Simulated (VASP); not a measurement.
# Mg3NO3 in VASP: single point with PBE

Aim: the single point of Mg3NO3 with PBE.

Program: VASP 6.6.1. These are calculated values, not measurements. Logs are shortened: lines on timing, memory, paths and dates and some standing lists are left out, and cuts for length are marked.

### Step 1. The cell of the first run

The cell holds a slab with vacuum, 7 atoms: a = 3.009 Å, b = 3.009 Å, c = 19.780 Å, α = 90.00°, β = 90.00°, γ = 90.00°.

### Step 2. Single point, PBE, collinear spin, ferromagnetic start

The input, INCAR:

```
SYSTEM = Mg3NO3
ALGO = Normal
DIPOL = 0.5 0.5 0.342
EDIFF = 1E-6
ENCUT = 520
GGA = PE
IDIPOL = 3
ISIF = 2
ISMEAR = 0
ISPIN = 2
LASPH = .TRUE.
LCHARG = .FALSE.
LDIPOL = .TRUE.
LORBIT = 11
LREAL = .FALSE.
LWAVE = .FALSE.
MAGMOM = 0 0 0 0 0 0 3
NBANDS = 28
NELM = 150
PREC = Accurate
SIGMA = 0.05
```

The input, KPOINTS:

```
k-points
0
G
  9 9 1
  0 0 0
```

The input, POSCAR:

```
Mg3NO3
1.0
    3.0085896333      0.0000000000      0.0000000000
    0.0000000000      3.0085896333      0.0000000000
    0.0000000000      0.0000000000     19.7799623295
Mg O N
3 3 1
Direct
    0.5000000000      0.5000000000      0.2022248543
    0.0000000000      0.0000000000      0.3100331114
    0.5000000000      0.5000000000      0.4161289115
    0.0000000000      0.0000000000      0.2022248543
    0.5000000000      0.5000000000      0.3095409233
    0.0000000000      0.0000000000      0.4186035439
    0.2500000000      0.3750000000      0.5387212365
```

Potentials or basis: VASP PAW PBE potentials, release 64 (Mg, O, N).

The run is started by

```bash
cat potpaw_PBE.64/Mg/POTCAR potpaw_PBE.64/O/POTCAR potpaw_PBE.64/N/POTCAR > POTCAR
mpirun -np 1 vasp_std > vasp.out
```

OUTCAR:

```text
SYSTEM = Mg3NO3
   EDIFF = 1E-6
   ENCUT = 520
   GGA = PE
   ISIF = 2
   ISMEAR = 0
   ISPIN = 2
   LASPH = .TRUE.
   LORBIT = 11
   LREAL = .FALSE.
   NELM = 150
   PREC = Accurate

 ion  position               nearest neighbor table
   1  0.500  0.500  0.202-   5 2.12   4 2.13   4 2.13   4 2.13   4 2.13   2 3.01   2 3.01   2 3.01
                             2 3.01
   2  0.000  0.000  0.310-   5 2.13   5 2.13   5 2.13   5 2.13   4 2.13   6 2.15   3 2.99   3 2.99
                             3 2.99   3 2.99   1 3.01   1 3.01   1 3.01   1 3.01
   3  0.500  0.500  0.416-   5 2.11   6 2.13   6 2.13   6 2.13   6 2.13   7 2.57   2 2.99   2 2.99
                             2 2.99   2 2.99
   4  0.000  0.000  0.202-   1 2.13   1 2.13   1 2.13   1 2.13   2 2.13
   5  0.500  0.500  0.310-   3 2.11   1 2.12   2 2.13   2 2.13   2 2.13   2 2.13
   6  0.000  0.000  0.419-   3 2.13   3 2.13   3 2.13   3 2.13   2 2.15
   7  0.250  0.375  0.539-   3 2.57

  LATTYP: Found a simple tetragonal cell.
 ALAT       =     3.0085896333
 C/A-ratio  =     6.5744966048

  Lattice vectors:

 A1 = (   3.0085896333,   0.0000000000,   0.0000000000)
 A2 = (   0.0000000000,   3.0085896333,   0.0000000000)
 A3 = (   0.0000000000,   0.0000000000,  19.7799623295)

Analysis of symmetry for initial positions (statically):
=====================================================================
 Subroutine PRICEL returns:
 Original cell was already a primitive cell.

 Routine SETGRP: Setting up the symmetry group for a
 simple tetragonal supercell.

 Subroutine GETGRP returns: Found  1 space group operations
 (whereof  1 operations were pure point group operations)
 out of a pool of 16 trial point group operations.

The static configuration has the point symmetry C_1 .

Analysis of symmetry for dynamics (positions and initial velocities):
=====================================================================
 Subroutine PRICEL returns:
 Original cell was already a primitive cell.

 Routine SETGRP: Setting up the symmetry group for a
 simple tetragonal supercell.

 Subroutine GETGRP returns: Found  1 space group operations
 (whereof  1 operations were pure point group operations)
 out of a pool of 16 trial point group operations.

The dynamic configuration has the point symmetry C_1 .

Analysis of structural, dynamic, and magnetic symmetry:
=====================================================================
 Subroutine PRICEL returns:
 Original cell was already a primitive cell.

 Routine SETGRP: Setting up the symmetry group for a
 simple tetragonal supercell.

 Subroutine GETGRP returns: Found  1 space group operations
 (whereof  1 operations were pure point group operations)
 out of a pool of 16 trial point group operations.

The overall configuration has the point symmetry C_1 .

 Subroutine INISYM returns: Found  1 space group operations
 (whereof  1 operations are pure point group operations),
 and found     1 'primitive' translations

----------------------------------------------------------------------------------------

                                     Primitive cell

  volume of cell :     179.0405

  direct lattice vectors                    reciprocal lattice vectors
     3.008589633  0.000000000  0.000000000     0.332381654  0.000000000  0.000000000
     0.000000000  3.008589633  0.000000000     0.000000000  0.332381654  0.000000000
     0.000000000  0.000000000 19.779962330     0.000000000  0.000000000  0.050556214

  length of vectors
     3.008589633  3.008589633 19.779962330     0.332381654  0.332381654  0.050556214

  position of ions in fractional coordinates (direct lattice)
     0.500000000  0.500000000  0.202224854
     0.000000000  0.000000000  0.310033111
     0.500000000  0.500000000  0.416128912
     0.000000000  0.000000000  0.202224854
     0.500000000  0.500000000  0.309540923
     0.000000000  0.000000000  0.418603544
     0.250000000  0.375000000  0.538721237

  ion indices of the primitive-cell ions
   primitive index   ion index
                 1           1
                 2           2
                 3           3
                 4           4
                 5           5
                 6           6
                 7           7

----------------------------------------------------------------------------------------

 KPOINTS: k-points

Automatic generation of k-mesh.
 Grid dimensions read from file:
 generate k-points for:    9    9    1

 Generating k-lattice:

  Cartesian coordinates                     Fractional coordinates (reciprocal lattice)
     0.036931295  0.000000000  0.000000000     0.111111111  0.000000000  0.000000000
     0.000000000  0.036931295  0.000000000     0.000000000  0.111111111  0.000000000
     0.000000000  0.000000000  0.050556214     0.000000000  0.000000000  1.000000000

  Length of vectors
     0.036931295  0.036931295  0.050556214

  Shift w.r.t. Gamma in fractional coordinates (k-lattice)
     0.000000000  0.000000000  0.000000000

 Subroutine IBZKPT returns following result:
 ===========================================

 Found     41 irreducible k-points:

 Following reciprocal coordinates:
            Coordinates               Weight
  0.000000  0.000000  0.000000      1.000000
  0.111111  0.000000  0.000000      2.000000
  0.000000  0.111111  0.000000      2.000000
  0.222222  0.000000  0.000000      2.000000
  0.000000  0.222222  0.000000      2.000000
  0.333333  0.000000  0.000000      2.000000
[... 16 lines left out ...]
  0.111111  0.444444  0.000000      2.000000
  0.222222  0.222222  0.000000      2.000000
 [... further k-points ...]
   k-points           NKPTS =     41   k-points in BZ     NKDIM =     41   number of bands    NBANDS=     28
   number of dos      NEDOS =    301   number of ions     NIONS =      7
   total plane-waves  NPLWV =  86400
   dimension x,y,z NGX =    24 NGY =   24 NGZ =  150
   dimension x,y,z NGXF=    48 NGYF=   48 NGZF=  300
   ions per type =               3   3   1
   NGX,Y,Z   is equivalent  to a cutoff of  13.26, 13.26, 12.61 a.u.
   NGXF,Y,Z  is equivalent  to a cutoff of  26.52, 26.52, 25.21 a.u.
 SYSTEM =  Mg3NO3
   PREC   = accura    normal or accurate (medium, high low for compatibility)
   ISTART =      0    job   : 0-new  1-cont  2-samecut
   ICHARG =      2    charge: 1-file 2-atom 10-const
   ISPIN  =      2    spin polarized calculation?
   LNONCOLLINEAR =      F non collinear calculations
   LSORBIT =      F    spin-orbit coupling
   LASPH  =      T    aspherical Exc in radial PAW
   ENCUT  =  520.0 eV  38.22 Ry    6.18 a.u.   5.59  5.59 36.78*2*pi/ulx,y,z
   NELM   =    150;   NELMIN=  2; NELMDL= -5     # of ELM steps
   EDIFF  = 0.1E-05   stopping-criterion for ELM
   LREAL  =      F    real-space projection
   EDIFFG = 0.1E-04   stopping-criterion for IOM
   NSW    =      0    number of steps for IOM
   IBRION =     -1    ionic relax: 0-MD 1-quasi-New 2-CG
   NFREE  =      0    steps in history (QN), initial steepest desc. (CG)
   ISIF   =      2    stress and relaxation
   ISYM   =      2    0-nonsym 1-usesym 2-fastsym
   POTIM  = 0.5000    time-step for ionic-motion
   TEBEG  =    0.0;   TEEND  =   0.0 temperature during run
   PSTRESS=    0.0 pullay stress
   NELECT =      29.0000    total number of electrons
   NUPDOWN=      -1.0000    fix difference up-down
   EMIN   =  10.00;   EMAX   =-10.00  energy-range for DOS
   EFERMI =   0.00;   METHOD = LEGACY
   ISMEAR =     0;   SIGMA  =   0.05  broadening in eV -4-tet -1-fermi 0-gaus
   EFERMI_NEDOS =   21; number of points for ismear=-14 and -15
   IALGO  =     38    algorithm
   IMIX   =      4    mixing-type and parameters
     AMIX     =   0.40;   BMIX     =  1.00
     AMIX_MAG =   1.60;   BMIX_MAG =  1.00
  volume/ion in A,a.u.               =      25.58       172.60
  Fermi-wavevector in a.u.,A,eV,Ry     =   0.892395  1.686382 10.835251  0.796369
  Thomas-Fermi vector in A             =   2.014338
   LORBIT       =     11    0 simple, 1 ext, 2 COOP (PROOUT), +10 PAW based schemes
   GGA     = PE    functional components
   LHFCALC =     F    Hartree Fock is set to
   AEXX    =    0.0000 exact exchange contribution
   IVDW    =     0    specifies the selected vdW correction
   LEPSILON=     F    determine dielectric tensor
   LRPA    =     F    only Hartree local field effects (RPA)
 spin polarized calculation
 Gauss-broadening in eV      SIGMA  =   0.05
  energy-cutoff  :      520.00
  volume of cell :      179.04
 maximum number of plane-waves:      4849
   NGX = 11   NGY = 11   NGZ = 73

 dipolmoment           0.000000      0.000000     -0.001370 electrons x Angstroem

 number of electron      29.0000005 magnetization       3.0000005

 dipolmoment           0.000000      0.000000      0.098598 electrons x Angstroem

 Free energy of the ion-electron system (eV)
  ---------------------------------------------------
  ext. energy  EPLUGINS =         0.00000000
  ---------------------------------------------------
  free energy    TOTEN  =       -37.84604139 eV

  energy without entropy =      -37.84604139  energy(sigma->0) =      -37.84604139

 E-fermi :  -2.2477     XC(G=0):  -5.0322

 val. band max:       -2.4899529288   @ k =   0.0000   0.0000   0.0000
 cond. band min:      -1.5104094708   @ k =   0.4444   0.0000   0.0000
 fundamental gap:      0.9795434580
 Fermi energy:        -2.2477288569

 spin component 1

 k-point     1 :       0.0000    0.0000    0.0000
  band No.  band energies     occupation
      1     -19.3237      1.00000
      2     -18.5761      1.00000
      3     -18.1957      1.00000
      4     -16.1684      1.00000
      5      -5.9135      1.00000
      6      -5.1485      1.00000
[... 18 lines left out ...]
     25       7.7330      0.00000
     26       8.4325      0.00000
[... 644 lines left out ...]
      4     -15.8322      1.00000
      5      -5.6104      1.00000
      6      -5.2905      1.00000
[... 18 lines left out ...]
     25       8.7733      0.00000
     26       9.0661      0.00000

 [... further k-points ...]

 spin component 2

 k-point     1 :       0.0000    0.0000    0.0000
  band No.  band energies     occupation
      1     -19.2928      1.00000
      2     -18.5019      1.00000
      3     -18.0646      1.00000
      4     -12.0322      1.00000
      5      -5.8113      1.00000
      6      -4.3686      1.00000
[... 18 lines left out ...]
     25       8.1491      0.00000
     26       8.8160      0.00000
[... 644 lines left out ...]
      4     -11.5733      1.00000
      5      -5.5644      1.00000
      6      -5.1780      1.00000
[... 18 lines left out ...]
     25       8.8509      0.00000
     26       9.0852      0.00000

 [... further k-points ...]

 [bands above 26 left out]

------------------------ aborting loop because EDIFF is reached ----------------------------------------

 vacuum level on the upper side and lower side of the slab       (xc-potential included)         0.948        -0.965

  FORCE on cell =-STRESS in cart. coord.  units (eV):
  Direction    XX          YY          ZZ          XY          YZ          ZX
  --------------------------------------------------------------------------------------
  -------------------------------------------------------------------------------------
  Total       -3.2202212     -3.1752291     -0.1499865      0.0278508      0.0899588      0.1392378
  in kB      -28.8167447    -28.4141242     -1.3421820      0.2492277      0.8050133      1.2459951
  external PRESSURE =     -19.5243503 kB  Pullay stress =       0.0000000 kB

 VOLUME and BASIS-vectors are now :
 -----------------------------------------------------------------------------
  energy-cutoff  :      520.00
  volume of cell :      179.04
      direct lattice vectors                 reciprocal lattice vectors
     3.008589633  0.000000000  0.000000000     0.332381654  0.000000000  0.000000000
     0.000000000  3.008589633  0.000000000     0.000000000  0.332381654  0.000000000
     0.000000000  0.000000000 19.779962330     0.000000000  0.000000000  0.050556214

 POSITION                                       TOTAL-FORCE (eV/Angst)
 -----------------------------------------------------------------------------------
      1.50429      1.50429      4.00000         0.000127      0.000158      0.452362
      0.00000      0.00000      6.13244         0.004092      0.003395     -0.025660
      1.50429      1.50429      8.23101        -0.004794     -0.001116      0.496328
      0.00000      0.00000      4.00000         0.000083      0.000156     -0.429620
      1.50429      1.50429      6.12271         0.003578      0.003360     -0.002565
      0.00000      0.00000      8.27996        -0.068968     -0.050435     -0.487512
      0.75215      1.12822     10.65589         0.065881      0.044481     -0.003333
 -----------------------------------------------------------------------------------
    total drift:                                0.000462      0.000205     -0.002005

  FREE ENERGIE OF THE ION-ELECTRON SYSTEM (eV)
  ---------------------------------------------------
  free  energy   TOTEN  =       -37.8460413866 eV

  energy  without entropy=      -37.8460413866  energy(sigma->0) =      -37.84604139

 vacuum level on the upper side and lower side of the slab         4.265         2.290

 total charge

# of ion       s       p       d       tot
------------------------------------------
    1        0.141   0.150   0.062   0.352
    2        0.147   0.171   0.073   0.391
    3        0.139   0.153   0.063   0.355
    4        1.543   3.492   0.000   5.034
    5        1.543   3.542   0.000   5.085
    6        1.548   3.476   0.000   5.024
    7        1.359   1.941   0.000   3.300
--------------------------------------------------
tot          6.419  12.924   0.198  19.541

 magnetization (x)

# of ion       s       p       d       tot
------------------------------------------
    1        0.000   0.000   0.000   0.000
    2        0.001   0.001   0.001   0.002
    3       -0.002   0.001   0.001   0.000
    4        0.000   0.001   0.000   0.001
    5        0.000   0.008   0.000   0.009
    6        0.005   0.119   0.000   0.124
    7        0.044   1.843   0.000   1.886
--------------------------------------------------
tot          0.048   1.973   0.002   2.023
```

Run time: 11 min. Hardware: 1 thread of Intel Xeon 8481C, shared host; peak memory 0.53 GiB.

What came out:

```yaml
Free_energy: -37.8460 eV
Largest_force: 0.496 eV/Å
Band_gap_on_the_k_mesh: 0.98 eV (least direct gap 1.11 eV)
Net_moment: 3.00 μB per cell
Site_moments: Mg +0.00; O +0.00, +0.01, +0.12; N +1.89 μB
Valence_electrons_inside_the_program's_atomic_spheres: Mg 0.35, 0.39 (each value once); O 5.03, 5.08, 5.02; N 3.30
```

Forces in eV/Å, atoms in the order of the input:
```
Mg   0.000  0.000  0.452
Mg   0.004  0.003 -0.026
Mg  -0.005 -0.001  0.496
O    0.000  0.000 -0.430
O    0.004  0.003 -0.003
O   -0.069 -0.050 -0.488
N    0.066  0.044 -0.003
```
